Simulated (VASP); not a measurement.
**HfS4: single point with PBE+U**

HfS4:

```xyz
10
Lattice="5.7836 0.0000 0.0000 0.0000 5.7836 0.0000 0.0000 0.0000 6.0455" Properties=species:S:1:pos:R:3 pbc="T T T"
Hf    0.0000    0.0000    1.3572
Hf    0.0000    0.0000    4.3800
S     0.8328    1.8970    0.0000
S     3.8866    0.8328    0.0000
S     4.9507    3.8866    0.0000
S     1.8970    4.9507    0.0000
S     4.9507    1.8970    3.0227
S     1.8970    0.8328    3.0227
S     0.8328    3.8866    3.0227
S     3.8866    4.9507    3.0227
```

- Program: VASP 6.6.1
- Task: single point
- Functional: PBE
- Potentials or basis: VASP PAW PBE potentials, release 64 (Hf_pv, S)
- Cutoff: 500 eV
- k mesh: 3 × 3 × 3
- Occupations: gaussian, width 0.15 eV
- Spin: no spin polarisation
- Hubbard terms: Hf d U = 3.0 eV

```yaml
Pressure: 6.3 GPa
Largest_force: 1.885 eV/Å
Band_gap_on_the_k_mesh: zero (bands 34 and 35 overlap by 0.30 eV)
```

Forces in eV/Å, atoms in the order of the input:
```
Hf   0.000  0.000  1.660
Hf   0.000  0.000  1.660
S   -0.739  1.683 -0.415
S   -1.683 -0.739 -0.415
S    0.739 -1.683 -0.415
S    1.683  0.739 -0.415
S    0.739  1.683 -0.415
S    1.683 -0.739 -0.415
S   -0.739 -1.683 -0.415
S   -1.683  0.739 -0.415
```

Stress tensor (GPa, compression positive):
```
-0.54  0.00  0.00
 0.00 -0.54  0.00
 0.00  0.00 20.02
```

Levels at points of the mesh, in eV from the Fermi level:
```csv
k point,band 30,band 31,band 32,band 33,band 34,band 35,band 36,band 37,band 38,band 39
"(0.00, 0.00, 0.00)",-0.78,-0.71,-0.71,-0.62,0.27,1.03,1.42,1.42,1.89,1.89
```

Eigenvalues of the final occupation matrices:
| site | spin | trace | eigenvalues |
| --- | --- | --- | --- |
| site 1 d | 1 | 0.82 | 0.12 0.13 0.18 0.19 0.19 |
| site 1 d | 2 | 0.82 | 0.12 0.13 0.18 0.19 0.19 |
| site 2 d | 1 | 0.82 | 0.12 0.13 0.18 0.19 0.19 |
| site 2 d | 2 | 0.82 | 0.12 0.13 0.18 0.19 0.19 |

Run time: 53 s on 1 thread of Intel Xeon 8481C, on a shared host, peak memory 0.28 GiB.

Caveat: the k points lie up to 0.36 Å⁻¹ apart; spin-orbit coupling is left out, which moves the levels of the heavy elements; U without spin polarisation on a metal has little footing; forces of over 1 eV/Å act on the atoms, so gaps and moduli don't describe the material at rest.
